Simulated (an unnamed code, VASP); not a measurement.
**One calculation of Hf2N, two programs**

```
CELL_PARAMETERS angstrom
-1.66126 1.66126 4.07528
1.66126 -1.66126 4.07528
1.66126 1.66126 -4.07528
ATOMIC_POSITIONS crystal
Hf 0.66500 0.66500 0.00000
Hf 0.33500 0.33500 0.00000
N 0.00000 0.00000 0.00000
```

Alike in both runs: task relaxation of cell and atoms; functional PBE; k mesh 8 × 8 × 8; occupations gaussian, width 0.1 eV; no spin polarisation.

|  | VASP | unnamed code |
| --- | --- | --- |
| version | VASP 6.6.1 | unnamed code |
| potentials or method | VASP PAW PBE potentials, release 64 (Hf_pv, N), cutoff 600 eV | scalar-relativistic, plane waves, PAW |
| valence electrons in the cell | 25 | 57 |

|  | VASP | unnamed code | unnamed code less VASP |
| --- | --- | --- | --- |
| gap on the k mesh at the Fermi level, each at its own relaxed structure (eV) | none | none | - |
| relaxed volume (Å³/atom) | 14.88 | 15.01 | +0.134 |
| relaxed cell length with the largest relative difference (Å) | 5.612 | 5.636 | +0.0235 |

A gap of «none» marks a metal or a gap that the smearing closes. VASP's potentials hold 25 valence electrons a cell and the unnamed code's 57, so a difference there can come from the potentials and not from the codes.

Neither program's run includes spin-orbit coupling.
